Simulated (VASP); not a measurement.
# WSe2 in VASP: single point with PBEsol

Aim: the single point of WSe2 with PBEsol.

All numbers are computed with VASP 6.6.1; they aren't measurements. Logs are shortened: lines on timing, memory, paths and dates and some standing lists are left out, and cuts for length are marked.

### 1 The cell of the first run

The cell holds a slab with vacuum, 3 atoms: a = 3.256 Å, b = 3.256 Å, c = 26.540 Å, α = 90.00°, β = 90.00°, γ = 120.00°.

### 2 Single point, PBEsol

Input file INCAR:

```
PREC = Accurate
ENCUT = 400
EDIFF = 1E-6
ISMEAR = 0
SIGMA = 0.04
LREAL = False
LASPH = True
NELM = 120
ALGO = Normal
ISIF = 2
LWAVE = False
LCHARG = False
LDIPOL = True
IDIPOL = 3
DIPOL = 0.5 0.5 0.359
GGA = PS
NBANDS = 20
GGA_COMPAT = False
NELMDL = -8
```

Input file KPOINTS:

```
Automatic mesh
0
Gamma
  12 12 1
```

Input file POSCAR:

```
WSe2
1.0
    3.2563034337      0.0000000000      0.0000000000
   -1.6281517169      2.8200414960      0.0000000000
    0.0000000000      0.0000000000     26.5400000000
Se W
2 1
Direct
    0.6666666667      0.3333333333      0.2956591042
    0.6666666667      0.3333333333      0.4220894624
    0.3333333333      0.6666666667      0.3588855756
```

Potentials or basis: VASP PAW PBE potentials, release 64 (Se, W_sv).

Started as:

```
cat potpaw_PBE.64/Se/POTCAR potpaw_PBE.64/W_sv/POTCAR > POTCAR
mpirun -np 1 vasp_std > vasp.out
```

OUTCAR:

```text
PREC = Accurate
   ENCUT = 400
   EDIFF = 1E-6
   ISMEAR = 0
   LREAL = False
   LASPH = True
   NELM = 120
   ISIF = 2
   GGA = PS
   NELMDL = -8

 ion  position               nearest neighbor table
   1  0.667  0.333  0.296-   3 2.52   3 2.52   3 2.52
   2  0.667  0.333  0.422-   3 2.52   3 2.52   3 2.52
   3  0.333  0.667  0.359-   2 2.52   2 2.52   2 2.52   1 2.52   1 2.52   1 2.52

  LATTYP: Found a hexagonal cell.
 ALAT       =     3.2563034337
 C/A-ratio  =     8.1503461027

  Lattice vectors:

 A1 = (   3.2563034337,   0.0000000000,   0.0000000000)
 A2 = (  -1.6281517169,   2.8200414960,   0.0000000000)
 A3 = (   0.0000000000,   0.0000000000,  26.5400000000)

Analysis of symmetry for initial positions (statically):
=====================================================================
 Subroutine PRICEL returns:
 Original cell was already a primitive cell.

 Routine SETGRP: Setting up the symmetry group for a
 hexagonal supercell.

 Subroutine GETGRP returns: Found  6 space group operations
 (whereof  6 operations were pure point group operations)
 out of a pool of 24 trial point group operations.

The static configuration has the point symmetry C_3v.

Analysis of symmetry for dynamics (positions and initial velocities):
=====================================================================
 Subroutine PRICEL returns:
 Original cell was already a primitive cell.

 Routine SETGRP: Setting up the symmetry group for a
 hexagonal supercell.

 Subroutine GETGRP returns: Found  6 space group operations
 (whereof  6 operations were pure point group operations)
 out of a pool of 24 trial point group operations.

The dynamic configuration has the point symmetry C_3v.

 Subroutine INISYM returns: Found  6 space group operations
 (whereof  6 operations are pure point group operations),
 and found     1 'primitive' translations

----------------------------------------------------------------------------------------

                                     Primitive cell

  volume of cell :     243.7145

  direct lattice vectors                    reciprocal lattice vectors
     3.256303434  0.000000000  0.000000000     0.307096688  0.177302356  0.000000000
    -1.628151717  2.820041496  0.000000000     0.000000000  0.354604711  0.000000000
     0.000000000  0.000000000 26.540000000     0.000000000  0.000000000  0.037678975

  length of vectors
     3.256303434  3.256303434 26.540000000     0.354604711  0.354604711  0.037678975

  position of ions in fractional coordinates (direct lattice)
     0.666666667  0.333333333  0.295659104
     0.666666667  0.333333333  0.422089462
     0.333333333  0.666666667  0.358885576

  ion indices of the primitive-cell ions
   primitive index   ion index
                 1           1
                 2           2
                 3           3

----------------------------------------------------------------------------------------

 KPOINTS: Automatic mesh

Automatic generation of k-mesh.
 Grid dimensions read from file:
 generate k-points for:   12   12    1

 Generating k-lattice:

  Cartesian coordinates                     Fractional coordinates (reciprocal lattice)
     0.025591391  0.014775196  0.000000000     0.083333333 -0.000000000  0.000000000
     0.000000000  0.029550393  0.000000000     0.000000000  0.083333333  0.000000000
     0.000000000  0.000000000  0.037678975     0.000000000  0.000000000  1.000000000

  Length of vectors
     0.029550393  0.029550393  0.037678975

  Shift w.r.t. Gamma in fractional coordinates (k-lattice)
     0.000000000  0.000000000  0.000000000

 Subroutine IBZKPT returns following result:
 ===========================================

 Found     19 irreducible k-points:

 Following reciprocal coordinates:
            Coordinates               Weight
  0.000000  0.000000  0.000000      1.000000
  0.083333 -0.000000  0.000000      6.000000
  0.166667 -0.000000  0.000000      6.000000
  0.250000 -0.000000  0.000000      6.000000
  0.333333 -0.000000  0.000000      6.000000
  0.416667 -0.000000  0.000000      6.000000
[... 11 lines left out ...]
  0.333333  0.250000  0.000000     12.000000
  0.333333  0.333333  0.000000      2.000000
   k-points           NKPTS =     19   k-points in BZ     NKDIM =     19   number of bands    NBANDS=     20
   number of dos      NEDOS =    301   number of ions     NIONS =      3
   total plane-waves  NPLWV = 103680
   dimension x,y,z NGX =    24 NGY =   24 NGZ =  180
   dimension x,y,z NGXF=    48 NGYF=   48 NGZF=  360
   ions per type =               2   1
   NGX,Y,Z   is equivalent  to a cutoff of  12.25, 12.25, 11.28 a.u.
   NGXF,Y,Z  is equivalent  to a cutoff of  24.51, 24.51, 22.55 a.u.
 SYSTEM =  unknown system
   PREC   = accura    normal or accurate (medium, high low for compatibility)
   ISTART =      0    job   : 0-new  1-cont  2-samecut
   ICHARG =      2    charge: 1-file 2-atom 10-const
   ISPIN  =      1    spin polarized calculation?
   LNONCOLLINEAR =      F non collinear calculations
   LSORBIT =      F    spin-orbit coupling
   LASPH  =      T    aspherical Exc in radial PAW
   ENCUT  =  400.0 eV  29.40 Ry    5.42 a.u.   5.31  5.31 43.28*2*pi/ulx,y,z
   NELM   =    120;   NELMIN=  2; NELMDL= -8     # of ELM steps
   EDIFF  = 0.1E-05   stopping-criterion for ELM
   LREAL  =      F    real-space projection
   EDIFFG = 0.1E-04   stopping-criterion for IOM
   NSW    =      0    number of steps for IOM
   IBRION =     -1    ionic relax: 0-MD 1-quasi-New 2-CG
   NFREE  =      0    steps in history (QN), initial steepest desc. (CG)
   ISIF   =      2    stress and relaxation
   ISYM   =      2    0-nonsym 1-usesym 2-fastsym
   POTIM  = 0.5000    time-step for ionic-motion
   TEBEG  =    0.0;   TEEND  =   0.0 temperature during run
   PSTRESS=    0.0 pullay stress
   NELECT =      26.0000    total number of electrons
   NUPDOWN=      -1.0000    fix difference up-down
   EMIN   =  10.00;   EMAX   =-10.00  energy-range for DOS
   EFERMI =   0.00;   METHOD = LEGACY
   ISMEAR =     0;   SIGMA  =   0.04  broadening in eV -4-tet -1-fermi 0-gaus
   EFERMI_NEDOS =   21; number of points for ismear=-14 and -15
   IALGO  =     38    algorithm
   IMIX   =      4    mixing-type and parameters
     AMIX     =   0.40;   BMIX     =  1.00
     AMIX_MAG =   1.60;   BMIX_MAG =  1.00
  volume/ion in A,a.u.               =      81.24       548.22
  Fermi-wavevector in a.u.,A,eV,Ry     =   0.776436  1.467251  8.202306  0.602852
  Thomas-Fermi vector in A             =   1.878913
   LORBIT       =      0    0 simple, 1 ext, 2 COOP (PROOUT), +10 PAW based schemes
   GGA     = PS    functional components
   LHFCALC =     F    Hartree Fock is set to
   AEXX    =    0.0000 exact exchange contribution
   IVDW    =     0    specifies the selected vdW correction
   LEPSILON=     F    determine dielectric tensor
   LRPA    =     F    only Hartree local field effects (RPA)
 non-spin polarized calculation
 Gauss-broadening in eV      SIGMA  =   0.04
  energy-cutoff  :      400.00
  volume of cell :      243.71
 maximum number of plane-waves:      4465
 NGX is ok and might be reduce to    24
   NGX = 11   NGY = 11   NGZ = 87

 dipolmoment           0.000000      0.000000     -0.000015 electrons x Angstroem

 number of electron      26.0000001 magnetization

 dipolmoment           0.000000      0.000000      0.000028 electrons x Angstroem

 Free energy of the ion-electron system (eV)
  ---------------------------------------------------
  ext. energy  EPLUGINS =         0.00000000
  ---------------------------------------------------
  free energy    TOTEN  =       -23.23180777 eV

  energy without entropy =      -23.23180777  energy(sigma->0) =      -23.23180777

 E-fermi :  -2.1978     XC(G=0):  -3.0749

 val. band max:       -2.3922986431   @ k =   0.3333   0.3333   0.0000
 cond. band min:      -0.7265315122   @ k =   0.1667   0.1667   0.0000
 fundamental gap:      1.6657671309
 Fermi energy:        -2.1977951334

 k-point     1 :       0.0000    0.0000    0.0000
  band No.  band energies     occupation
      1     -76.3224      2.00000
      2     -40.5979      2.00000
      3     -40.4324      2.00000
      4     -40.4324      2.00000
      5     -17.3367      2.00000
      6     -16.0403      2.00000
[... 12 lines left out ...]
     19       2.4291      0.00000
     20       2.7732      0.00000

 k-point     2 :       0.0833   -0.0000    0.0000
  band No.  band energies     occupation
      1     -76.3216      2.00000
      2     -40.5945      2.00000
      3     -40.4503      2.00000
      4     -40.4366      2.00000
      5     -17.2265      2.00000
      6     -15.9845      2.00000
[... 12 lines left out ...]
     19       2.5706      0.00000
     20       2.9573      0.00000

 k-point     3 :       0.1667   -0.0000    0.0000
  band No.  band energies     occupation
      1     -76.3193      2.00000
      2     -40.5851      2.00000
      3     -40.4988      2.00000
      4     -40.4479      2.00000
      5     -16.9101      2.00000
      6     -15.8247      2.00000
[... 12 lines left out ...]
     19       2.9710      0.00000
     20       3.3758      0.00000

 k-point     4 :       0.2500   -0.0000    0.0000
  band No.  band energies     occupation
      1     -76.3163      2.00000
      2     -40.5723      2.00000
      3     -40.5644      2.00000
      4     -40.4634      2.00000
      5     -16.4324      2.00000
      6     -15.5858      2.00000
[... 314 lines left out ...]
 k-point    18 :       0.3333    0.2500    0.0000
  band No.  band energies     occupation
      1     -76.3091      2.00000
      2     -40.6484      2.00000
      3     -40.5698      2.00000
      4     -40.5419      2.00000
      5     -14.9766      2.00000
      6     -14.8656      2.00000
[... 12 lines left out ...]
     19       4.7969      0.00000
     20       6.0836      0.00000

 k-point    19 :       0.3333    0.3333    0.0000
  band No.  band energies     occupation
      1     -76.3087      2.00000
      2     -40.6279      2.00000
      3     -40.6012      2.00000
      4     -40.5402      2.00000
      5     -14.8797      2.00000
      6     -14.8135      2.00000
[... 12 lines left out ...]
     19       4.1806      0.00000
     20       6.3214      0.00000

------------------------ aborting loop because EDIFF is reached ----------------------------------------

 vacuum level on the upper side and lower side of the slab       (xc-potential included)        -0.008        -0.009

  FORCE on cell =-STRESS in cart. coord.  units (eV):
  Direction    XX          YY          ZZ          XY          YZ          ZX
  --------------------------------------------------------------------------------------
  -------------------------------------------------------------------------------------
  Total        0.5110815      0.5110815      0.2018964     -0.0000000      0.0000000     -0.0000000
  in kB        3.3598468      3.3598468      1.3272656     -0.0000000      0.0000000     -0.0000000
  external PRESSURE =       2.6823197 kB  Pullay stress =       0.0000000 kB

 VOLUME and BASIS-vectors are now :
 -----------------------------------------------------------------------------
  energy-cutoff  :      400.00
  volume of cell :      243.71
      direct lattice vectors                 reciprocal lattice vectors
     3.256303434  0.000000000  0.000000000     0.307096688  0.177302356  0.000000000
    -1.628151717  2.820041496  0.000000000     0.000000000  0.354604711  0.000000000
     0.000000000  0.000000000 26.540000000     0.000000000  0.000000000  0.037678975

 POSITION                                       TOTAL-FORCE (eV/Angst)
 -----------------------------------------------------------------------------------
      1.62815      0.94001      7.84679         0.000000     -0.000000     -0.064192
      1.62815      0.94001     11.20225         0.000000      0.000000      0.073105
     -0.00000      1.88003      9.52482         0.000000     -0.000000     -0.008912
 -----------------------------------------------------------------------------------
    total drift:                                0.000000     -0.000000      0.000201

  FREE ENERGIE OF THE ION-ELECTRON SYSTEM (eV)
  ---------------------------------------------------
  free  energy   TOTEN  =       -23.2318077661 eV

  energy  without entropy=      -23.2318077661  energy(sigma->0) =      -23.23180777

 vacuum level on the upper side and lower side of the slab         2.722         2.722
```

It took 2.4 min on 1 thread of Intel Xeon 8481C, shared host; peak memory 0.33 GiB.

Results:

| Quantity | Value |
| --- | --- |
| Free energy | -23.2318 eV |
| Largest force | 0.073 eV/Å |
| Band gap on the k mesh | 1.67 eV (least direct gap 1.75 eV) |

Forces in eV/Å, atoms in the order of the input:
```
Se   0.000  0.000 -0.064
Se   0.000  0.000  0.073
W    0.000  0.000 -0.009
```

Caveat: the PAW data sets were made with another functional, which shifts forces and pressure a little; spin-orbit coupling is left out, which moves the levels of the heavy elements.
